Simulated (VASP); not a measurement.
Wanted: the native input for a VASP 6.6.1 run.

```
Task                   : single point
Functional             : PBE
Potentials or basis    : VASP PAW PBE potentials, release 64 (Cu, Al)
Cutoff                 : 600 eV
k mesh                 : 13 × 13 × 13
Occupations            : fermi-dirac, width 0.1 eV
Spin                   : no spin polarisation
Dipole correction      : no
Further INCAR settings : ALGO = Normal; EDIFF = 1e-06; NBANDS = 14
```

The structure of AlCu (rocksalt type) lies in POSCAR:

```
AlCu
1.0
    0.0000000000      2.1756612516      2.1756612516
    2.1756612516      0.0000000000      2.1756612516
    2.1756612516      2.1756612516      0.0000000000
Cu Al
1 1
Direct
    0.0000000000      0.0000000000      0.0000000000
    0.5000000000      0.5000000000      0.5000000000
```

The input as run:

INCAR

```
SYSTEM = AlCu
PREC = Accurate ; ENCUT = 600
EDIFF = 1E-6 ; ISMEAR = -1
SIGMA = 0.1 ; LREAL = .FALSE.
LASPH = .TRUE. ; NELM = 120
ALGO = Normal ; ISIF = 2
LWAVE = .FALSE. ; LCHARG = .FALSE.
GGA = PE ; NBANDS = 14
GGA_COMPAT = .FALSE.
```

KPOINTS

```
Automatic mesh
0
G
  13 13 13
  0 0 0
```

Potentials or basis: VASP PAW PBE potentials, release 64 (Cu, Al).

Command:

```sh
$ cat potpaw_PBE.64/Cu/POTCAR potpaw_PBE.64/Al/POTCAR > POTCAR
$ mpirun -np 1 vasp_std > vasp.out
```

It gave:

| Quantity | Value |
| --- | --- |
| Pressure | 95.4 GPa |
| Band gap on the k mesh | zero (bands 7 and 8 overlap by 9.96 eV) |

Caveat: the cell stands under pressure.

Wall time 39 s on 1 thread of Intel Xeon 8481C, with other jobs on the host, peak memory 0.18 GiB.
